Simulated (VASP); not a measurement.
# LiW16 (a cell with a defect) in VASP: further runs

The runs below take LiW16 (a cell with a defect) through single point, with PBE.

Program: VASP 6.6.1. These are calculated values, not measurements. Logs are shortened: lines on timing, memory, paths and dates and some standing lists are left out, and cuts for length are marked.

### Step 1. The cell of the first run

The cell holds a defect, 17 atoms: a = 6.320 Å, b = 6.320 Å, c = 6.320 Å, α = 90.00°, β = 90.00°, γ = 90.00°.

### Step 2. Single point, PBE

Input file INCAR:

```
SYSTEM = LiW16
  ALGO = Normal
  EDIFF = 1E-6
  ENCUT = 520
  GGA = PE
  ISIF = 2
  ISMEAR = -1
  LASPH = .TRUE.
  LCHARG = .FALSE.
  LREAL = Auto
  LWAVE = .FALSE.
  NBANDS = 128
  NELM = 80
  PREC = Accurate
  SIGMA = 0.1
```

Input file KPOINTS:

```
k-points
0
G
  2 2 2
  0 0 0
```

Input file POSCAR:

```
LiW16
1.0
    6.3200000000      0.0000000000      0.0000000000
    0.0000000000      6.3200000000      0.0000000000
    0.0000000000      0.0000000000      6.3200000000
W Li
16 1
Direct
   -0.0103322785      0.0145886076     -0.0021835443
    0.4960917722      0.0508702532      0.0188607595
   -0.0135284810      0.5028006329      0.0075949367
   -0.0050000000      0.0109177215      0.4623734177
    0.2655379747      0.2515822785      0.2278639241
    0.5166455696      0.5048734177     -0.0238607595
    0.4840822785     -0.0101740506      0.5035284810
    0.7292563291      0.2278481013      0.2804430380
   -0.0007278481      0.4505063291      0.4909810127
    0.2117088608      0.7453322785      0.2577531646
    0.2438607595      0.2312500000      0.7480537975
    0.5235759494      0.4674208861      0.5129430380
    0.7151582278      0.7448101266      0.2660443038
    0.7314240506      0.2614398734      0.7541613924
    0.2935443038      0.7686708861      0.7728481013
    0.7102689873      0.7628164557      0.7788607595
    1.0014715190      0.7488132911      0.6501424051
```

Potentials or basis: VASP PAW PBE potentials, release 64 (W_sv, Li_sv).

Run with:

```console
> cat potpaw_PBE.64/W_sv/POTCAR potpaw_PBE.64/Li_sv/POTCAR > POTCAR
> mpirun -np 1 vasp_std > vasp.out
```

OUTCAR:

```text
SYSTEM = LiW16
   EDIFF = 1E-6
   ENCUT = 520
   GGA = PE
   ISIF = 2
   ISMEAR = -1
   LASPH = .TRUE.
   LREAL = Auto
   NELM = 80
   PREC = Accurate

 ion  position               nearest neighbor table
   1  0.990  0.015  0.998-  11 2.64   5 2.72  14 2.73  10 2.75  16 2.75  17 2.77   8 2.78  15 2.85
                             4 2.94  13 2.96   3 3.09   2 3.13   2 3.21   3 3.24   4 3.38
   2  0.496  0.051  0.019-   5 2.34   8 2.48  11 2.60  14 2.60  15 2.69  16 2.73  13 2.85   6 2.88
                            10 3.04   7 3.09   1 3.13   1 3.21   7 3.28   6 3.46
   3  0.986  0.503  0.008-  10 2.62  14 2.74  17 2.74   5 2.75  16 2.80  13 2.82  11 2.88   8 2.94
                            15 2.96   6 2.98   9 3.07   1 3.09   1 3.24   9 3.28   6 3.36
   4  0.995  0.011  0.462-  17 2.04   8 2.45  10 2.52   5 2.73  13 2.74  11 2.77   9 2.78   1 2.94
                            14 2.95   7 3.10  16 3.11  15 3.12   7 3.24   1 3.38
   5  0.266  0.252  0.228-   2 2.34   9 2.68   1 2.72   4 2.73   3 2.75   6 2.76   7 2.77  12 2.79
                             8 2.95  11 3.04  10 3.14  10 3.22  11 3.29   8 3.41
   6  0.517  0.505  0.976-  16 2.39  14 2.49  15 2.53  13 2.69   5 2.76  11 2.84   2 2.88   8 2.93
                            12 2.94   3 2.98  10 3.03   3 3.36  12 3.40   2 3.46
   7  0.484  0.990  0.504-  15 2.51   8 2.58  13 2.60  11 2.65  16 2.67   5 2.77  10 2.79  14 2.81
                            12 3.03   2 3.09   4 3.10   4 3.24   2 3.28  12 3.31
   8  0.729  0.228  0.280-   4 2.45  12 2.48   2 2.48   7 2.58   9 2.58   1 2.78   6 2.93   3 2.94
                             5 2.95  14 3.00  13 3.06  13 3.27  14 3.33   5 3.41
   9  0.999  0.451  0.491-  17 2.14   8 2.58  11 2.64  14 2.66   5 2.68  10 2.73   4 2.78  13 2.95
                            12 3.01   3 3.07  16 3.25  15 3.27   3 3.28  12 3.32
  10  0.212  0.745  0.258-   4 2.52   3 2.62   9 2.73   1 2.75   7 2.79  17 2.81   6 3.03   2 3.04
                            12 3.09  15 3.11  13 3.14   5 3.14  13 3.18   5 3.22  15 3.30
  11  0.244  0.231  0.748-   2 2.60   1 2.64   9 2.64   7 2.65  12 2.75   4 2.77   6 2.84   3 2.88
                            15 2.94   5 3.04  14 3.09  14 3.24   5 3.29  15 3.41
  12  0.524  0.467  0.513-  14 2.40   8 2.48  13 2.64  11 2.75  16 2.78   5 2.79  15 2.90   6 2.94
                             9 3.01   7 3.03  10 3.09   7 3.31   9 3.32   6 3.40
  13  0.715  0.745  0.266-   7 2.60  12 2.64   6 2.69   4 2.74   3 2.82   2 2.85   9 2.95   1 2.96
                            17 3.03   8 3.06  16 3.08  10 3.14  10 3.18  16 3.24   8 3.27
  14  0.731  0.261  0.754-  12 2.40   6 2.49   2 2.60   9 2.66   1 2.73   3 2.74   7 2.81   4 2.95
                             8 3.00  11 3.09  16 3.16  16 3.18  11 3.24   8 3.33
  15  0.294  0.769  0.773-  17 2.01   7 2.51   6 2.53  16 2.63   2 2.69   1 2.85  12 2.90  11 2.94
                             3 2.96  10 3.11   4 3.12   9 3.27  10 3.30  11 3.41
  16  0.710  0.763  0.779-  17 2.01   6 2.39  15 2.63   7 2.67   2 2.73   1 2.75  12 2.78   3 2.80
                            13 3.08   4 3.11  14 3.16  14 3.18  13 3.24   9 3.25
  17  0.001  0.749  0.650-  15 2.01  16 2.01   4 2.04   9 2.14   3 2.74   1 2.77  10 2.81  13 3.03

  LATTYP: Found a simple cubic cell.
 ALAT       =     6.3200000000

  Lattice vectors:

 A1 = (   6.3200000000,   0.0000000000,   0.0000000000)
 A2 = (   0.0000000000,   6.3200000000,   0.0000000000)
 A3 = (   0.0000000000,   0.0000000000,   6.3200000000)

Analysis of symmetry for initial positions (statically):
=====================================================================
 Subroutine PRICEL returns:
 Original cell was already a primitive cell.

 Routine SETGRP: Setting up the symmetry group for a
 simple cubic supercell.

 Subroutine GETGRP returns: Found  1 space group operations
 (whereof  1 operations were pure point group operations)
 out of a pool of 48 trial point group operations.

The static configuration has the point symmetry C_1 .

Analysis of symmetry for dynamics (positions and initial velocities):
=====================================================================
 Subroutine PRICEL returns:
 Original cell was already a primitive cell.

 Routine SETGRP: Setting up the symmetry group for a
 simple cubic supercell.

 Subroutine GETGRP returns: Found  1 space group operations
 (whereof  1 operations were pure point group operations)
 out of a pool of 48 trial point group operations.

The dynamic configuration has the point symmetry C_1 .

 Subroutine INISYM returns: Found  1 space group operations
 (whereof  1 operations are pure point group operations),
 and found     1 'primitive' translations

----------------------------------------------------------------------------------------

                                     Primitive cell

  volume of cell :     252.4360

  direct lattice vectors                    reciprocal lattice vectors
     6.320000000  0.000000000  0.000000000     0.158227848  0.000000000  0.000000000
     0.000000000  6.320000000  0.000000000     0.000000000  0.158227848  0.000000000
[... 61 lines left out ...]

  Shift w.r.t. Gamma in fractional coordinates (k-lattice)
     0.000000000  0.000000000  0.000000000

 Subroutine IBZKPT returns following result:
 ===========================================

 Found      8 irreducible k-points:

 Following reciprocal coordinates:
            Coordinates               Weight
  0.000000  0.000000  0.000000      1.000000
  0.500000  0.000000  0.000000      1.000000
  0.000000  0.500000  0.000000      1.000000
  0.000000  0.000000  0.500000      1.000000
  0.500000  0.500000  0.000000      1.000000
  0.000000  0.500000  0.500000      1.000000
  0.500000  0.000000  0.500000      1.000000
  0.500000  0.500000  0.500000      1.000000
   k-points           NKPTS =      8   k-points in BZ     NKDIM =      8   number of bands    NBANDS=    128
   number of dos      NEDOS =    301   number of ions     NIONS =     17
   total plane-waves  NPLWV = 110592
   dimension x,y,z NGX =    48 NGY =   48 NGZ =   48
   dimension x,y,z NGXF=    96 NGYF=   96 NGZF=   96
   ions per type =              16   1
   NGX,Y,Z   is equivalent  to a cutoff of  12.63, 12.63, 12.63 a.u.
   NGXF,Y,Z  is equivalent  to a cutoff of  25.25, 25.25, 25.25 a.u.
 SYSTEM =  LiW16
   PREC   = accura    normal or accurate (medium, high low for compatibility)
   ISTART =      0    job   : 0-new  1-cont  2-samecut
   ICHARG =      2    charge: 1-file 2-atom 10-const
   ISPIN  =      1    spin polarized calculation?
   LNONCOLLINEAR =      F non collinear calculations
   LSORBIT =      F    spin-orbit coupling
   LASPH  =      T    aspherical Exc in radial PAW
   ENCUT  =  520.0 eV  38.22 Ry    6.18 a.u.  11.75 11.75 11.75*2*pi/ulx,y,z
   NELM   =     80;   NELMIN=  2; NELMDL= -5     # of ELM steps
   EDIFF  = 0.1E-05   stopping-criterion for ELM
   LREAL  =      T    real-space projection
   EDIFFG = 0.1E-04   stopping-criterion for IOM
   NSW    =      0    number of steps for IOM
   IBRION =     -1    ionic relax: 0-MD 1-quasi-New 2-CG
   NFREE  =      0    steps in history (QN), initial steepest desc. (CG)
   ISIF   =      2    stress and relaxation
   ISYM   =      2    0-nonsym 1-usesym 2-fastsym
   POTIM  = 0.5000    time-step for ionic-motion
   TEBEG  =    0.0;   TEEND  =   0.0 temperature during run
   PSTRESS=    0.0 pullay stress
   NELECT =     227.0000    total number of electrons
   NUPDOWN=      -1.0000    fix difference up-down
   EMIN   =  10.00;   EMAX   =-10.00  energy-range for DOS
   EFERMI =   0.00;   METHOD = LEGACY
   ISMEAR =    -1;   SIGMA  =   0.10  broadening in eV -4-tet -1-fermi 0-gaus
   EFERMI_NEDOS =   21; number of points for ismear=-14 and -15
   IALGO  =     38    algorithm
   IMIX   =      4    mixing-type and parameters
     AMIX     =   0.40;   BMIX     =  1.00
     AMIX_MAG =   1.60;   BMIX_MAG =  1.00
  volume/ion in A,a.u.               =      14.85       100.21
  Fermi-wavevector in a.u.,A,eV,Ry     =   1.580155  2.986060 33.972251  2.496890
  Thomas-Fermi vector in A             =   2.680426
   LORBIT       =      0    0 simple, 1 ext, 2 COOP (PROOUT), +10 PAW based schemes
   GGA     = PE    functional components
   LHFCALC =     F    Hartree Fock is set to
   AEXX    =    0.0000 exact exchange contribution
   IVDW    =     0    specifies the selected vdW correction
   LEPSILON=     F    determine dielectric tensor
   LRPA    =     F    only Hartree local field effects (RPA)
 non-spin polarized calculation
  energy-cutoff  :      520.00
  volume of cell :      252.44
 maximum number of plane-waves:      6859
 NGX is ok and might be reduce to    48

 number of electron     227.0000002 magnetization

 Free energy of the ion-electron system (eV)
  ---------------------------------------------------
  ext. energy  EPLUGINS =         0.00000000
  ---------------------------------------------------
  free energy    TOTEN  =      -196.77848806 eV

  energy without entropy =     -196.48696979  energy(sigma->0) =     -196.63272893

 E-fermi :  11.5653     XC(G=0): -13.6800

 val. band max:       11.5569580762   @ k =   0.0000   0.0000   0.5000
 cond. band min:      11.5668373173   @ k =   0.0000   0.5000   0.0000
 fundamental gap:      0.0098792410
 Fermi energy:        11.5653156552

 k-point     1 :       0.0000    0.0000    0.0000
  band No.  band energies     occupation
      1     -62.3814      2.00000
      2     -62.2877      2.00000
      3     -62.2701      2.00000
      4     -62.2670      2.00000
      5     -62.2481      2.00000
      6     -62.2402      2.00000
[... 1013 lines left out ...]
    124      13.7247      0.00000
    125      13.7754      0.00000
 [bands above 125 left out]

------------------------ aborting loop because EDIFF is reached ----------------------------------------

  FORCE on cell =-STRESS in cart. coord.  units (eV):
  Direction    XX          YY          ZZ          XY          YZ          ZX
  --------------------------------------------------------------------------------------
  -------------------------------------------------------------------------------------
  Total       51.7321654     47.6313005     39.1925334     -4.7603330     -1.2631246     -1.1597826
  in kB      328.3371354    302.3094942    248.7497685    -30.2131970     -8.0168827     -7.3609852
  external PRESSURE =     293.1321327 kB  Pullay stress =       0.0000000 kB

 VOLUME and BASIS-vectors are now :
 -----------------------------------------------------------------------------
  energy-cutoff  :      520.00
  volume of cell :      252.44
      direct lattice vectors                 reciprocal lattice vectors
     6.320000000  0.000000000  0.000000000     0.158227848  0.000000000  0.000000000
     0.000000000  6.320000000  0.000000000     0.000000000  0.158227848  0.000000000
     0.000000000  0.000000000  6.320000000     0.000000000  0.000000000  0.158227848

 POSITION                                       TOTAL-FORCE (eV/Angst)
 -----------------------------------------------------------------------------------
      6.25470      0.09220      6.30620        -0.153752     -1.282950     -0.333074
      3.13530      0.32150      0.11920         0.587084     -6.221016     -1.847448
      6.23450      3.17770      0.04800         0.621472      0.124201     -0.929482
      6.28840      0.06900      2.92220        -0.180740      0.712423      1.945969
      1.67820      1.59000      1.44010        -3.075382      2.106728      2.832860
      3.26520      3.19080      6.16920        -3.480077     -0.750686      5.265207
[... 9 lines left out ...]
      4.48890      4.82100      4.92240         0.902420      1.348732     -0.794842
      0.00930      4.73250      4.10890         0.108354     -0.921500      0.162327
 -----------------------------------------------------------------------------------
    total drift:                               -0.003354      0.004196     -0.002269

  FREE ENERGIE OF THE ION-ELECTRON SYSTEM (eV)
  ---------------------------------------------------
  free  energy   TOTEN  =      -196.7784880629 eV

  energy  without entropy=     -196.4869697919  energy(sigma->0) =     -196.63272893
```

Wall time 9.7 min (1 thread of Intel Xeon 8481C, shared host); peak memory 0.42 GiB.

What came out:

```
Free energy            : -196.7785 eV
Largest force          : 6.615 eV/Å
Band gap on the k mesh : zero (an odd number of electrons rules out a gap without spin polarisation)
```

Forces in eV/Å, atoms in the order of the input:
```
W   -0.154 -1.283 -0.333
W    0.587 -6.221 -1.847
W    0.621  0.124 -0.929
W   -0.181  0.712  1.946
W   -3.075  2.107  2.833
W   -3.480 -0.751  5.265
W    0.433  0.241 -0.701
W    1.689  2.787 -4.146
W    0.564  1.027 -0.020
W    2.802 -0.683 -0.474
W   -0.872  2.424 -0.189
W   -5.005  3.909 -1.851
W    2.274 -0.276 -0.527
W    4.076 -3.008  0.985
W   -1.290 -1.537  0.622
W    0.902  1.349 -0.795
Li   0.108 -0.921  0.162
```

Levels at points of the mesh, in eV from the Fermi level:
| k point | band 109 | band 110 | band 111 | band 112 | band 113 | band 114 | band 115 | band 116 | band 117 | band 118 |
| --- | --- | --- | --- | --- | --- | --- | --- | --- | --- | --- |
| (0.00, 0.00, 0.00) | -0.43 | -0.32 | -0.20 | -0.05 | 0.02 | 0.42 | 0.58 | 0.78 | 0.89 | 1.01 |
| (0.50, 0.00, 0.00) | -0.71 | -0.62 | -0.52 | -0.36 | -0.13 | 0.09 | 0.31 | 0.42 | 0.65 | 0.84 |
| (0.00, 0.50, 0.00) | -0.71 | -0.69 | -0.59 | -0.52 | -0.23 | 0.00 | 0.30 | 0.44 | 0.65 | 0.72 |
| (0.00, 0.00, 0.50) | -0.62 | -0.57 | -0.56 | -0.27 | -0.01 | 0.06 | 0.25 | 0.55 | 0.69 | 0.92 |
| (0.50, 0.50, 0.00) | -1.13 | -0.82 | -0.70 | -0.56 | -0.39 | -0.33 | 0.04 | 0.17 | 0.24 | 0.49 |
| (0.00, 0.50, 0.50) | -1.10 | -0.88 | -0.80 | -0.61 | -0.40 | -0.16 | 0.02 | 0.22 | 0.49 | 0.93 |
| (0.50, 0.00, 0.50) | -1.07 | -0.92 | -0.86 | -0.62 | -0.45 | -0.33 | -0.06 | 0.25 | 0.34 | 0.71 |
| (0.50, 0.50, 0.50) | -2.07 | -1.94 | -1.86 | -1.82 | -0.70 | 0.50 | 1.01 | 1.33 | 1.39 | 1.57 |

Caveat: the k points lie up to 0.50 Å⁻¹ apart, too coarse for converged energies and pressures of a metal; the cutoff is under 1.25 times the usual one of these potentials, so pressure, stress and relaxed cells hold a basis-set (Pulay) error; the atoms stand as in a frame of molecular dynamics; spin-orbit coupling is left out, which moves the levels of the heavy elements.

### Step 3. Single point, PBE

Input file INCAR:

```
SYSTEM = LiW16
PREC = Accurate
ENCUT = 520
EDIFF = 1E-6
ISMEAR = -1
SIGMA = 0.1
LREAL = Auto
LASPH = .True.
NELM = 80
ALGO = Normal
ISIF = 2
LWAVE = .False.
LCHARG = .True.
GGA = PE
LELF = .True.
LVHAR = .True.
NBANDS = 128
```

Input file KPOINTS:

```
Automatic mesh
0
Gamma
  2 2 2
  0 0 0
```

Input file POSCAR:

```
LiW16
1.0
    6.3200000000      0.0000000000      0.0000000000
    0.0000000000      6.3200000000      0.0000000000
    0.0000000000      0.0000000000      6.3200000000
W Li
16 1
Direct
   -0.0007278481     -0.0325158228      0.0280696203
    0.4607278481      0.0137974684      0.0205537975
   -0.0206170886      0.5024367089      0.0254905063
    0.0259177215      0.0488765823      0.4922943038
    0.2395886076      0.2913291139      0.2618037975
    0.4811234177      0.5165981013      0.0299841772
    0.4916455696      0.0048575949      0.4929588608
    0.7320569620      0.2354905063      0.2274683544
   -0.0197151899      0.4688132911      0.5157753165
    0.2553322785      0.7538924051      0.2769936709
    0.2325316456      0.2512658228      0.7779905063
    0.4928006329      0.5144462025      0.5012658228
    0.7497784810      0.7491139241      0.2560443038
    0.7333544304      0.2284968354      0.7596044304
    0.2379746835      0.7496835443      0.7554113924
    0.6818037975      0.7375632911      0.7982753165
    0.9379430380      0.7752689873      0.5933702532
```

Potentials or basis: VASP PAW PBE potentials, release 64 (W_sv, Li_sv).

Run with:

```console
> cat potpaw_PBE.64/W_sv/POTCAR potpaw_PBE.64/Li_sv/POTCAR > POTCAR
> mpirun -np 1 vasp_std > vasp.out
```

Wall time 9.4 min (1 thread of Intel Xeon 8481C, shared host); peak memory 0.42 GiB.

It converged, with:

```yaml
Free_energy: -199.0699 eV
Largest_force: 3.823 eV/Å
Band_gap_on_the_k_mesh: zero (an odd number of electrons rules out a gap without spin polarisation)
```

Forces on the atoms (eV/Å):
```
W   -1.028  2.769 -2.426
W    1.834 -0.275 -1.113
W    0.439 -0.552 -2.276
W   -0.921  0.654 -0.804
W    0.615 -3.371 -0.564
W   -0.549 -2.208 -1.632
W    1.024  0.731  1.851
W    0.207  1.021  2.862
W   -0.195 -0.179  0.022
W   -2.684  0.460 -0.383
W    0.909  0.912 -0.194
W    0.456 -1.679  2.199
W   -0.904  0.026  1.812
W   -0.441  1.054  0.075
W    0.794 -0.657  1.271
W    2.133  0.966 -1.080
Li  -1.690  0.328  0.381
```

Levels at points of the mesh, in eV from the Fermi level:
```tsv
k point	band 110	band 111	band 112	band 113	band 114	band 115	band 116	band 117
(0.00, 0.00, 0.00)	-0.40	-0.36	-0.05	0.15	0.36	0.54	0.72	0.80
(0.50, 0.00, 0.00)	-0.77	-0.51	-0.39	-0.04	0.16	0.33	0.37	0.71
(0.00, 0.50, 0.00)	-0.71	-0.52	-0.34	-0.20	-0.07	0.31	0.45	0.65
(0.00, 0.00, 0.50)	-0.75	-0.60	-0.49	-0.31	0.35	0.40	0.47	0.66
(0.50, 0.50, 0.00)	-0.93	-0.75	-0.59	-0.49	-0.23	0.12	0.14	0.40
(0.00, 0.50, 0.50)	-0.89	-0.74	-0.64	-0.52	-0.22	-0.02	0.27	0.44
(0.50, 0.00, 0.50)	-0.85	-0.83	-0.54	-0.35	-0.22	-0.06	0.03	0.44
(0.50, 0.50, 0.50)	-2.02	-1.93	-1.77	-0.88	0.50	1.07	1.28	1.48
```

Caveat: the k points lie up to 0.50 Å⁻¹ apart, too coarse for converged energies and pressures of a metal; the cutoff is under 1.25 times the usual one of these potentials, so pressure, stress and relaxed cells hold a basis-set (Pulay) error; atoms lie so close that the PAW spheres overlap strongly, which falsifies energies and pressures; the atoms stand as in a frame of molecular dynamics; spin-orbit coupling is left out, which moves the levels of the heavy elements.

The gap in the log of VASP goes by the Fermi energy; the results here count the filled bands.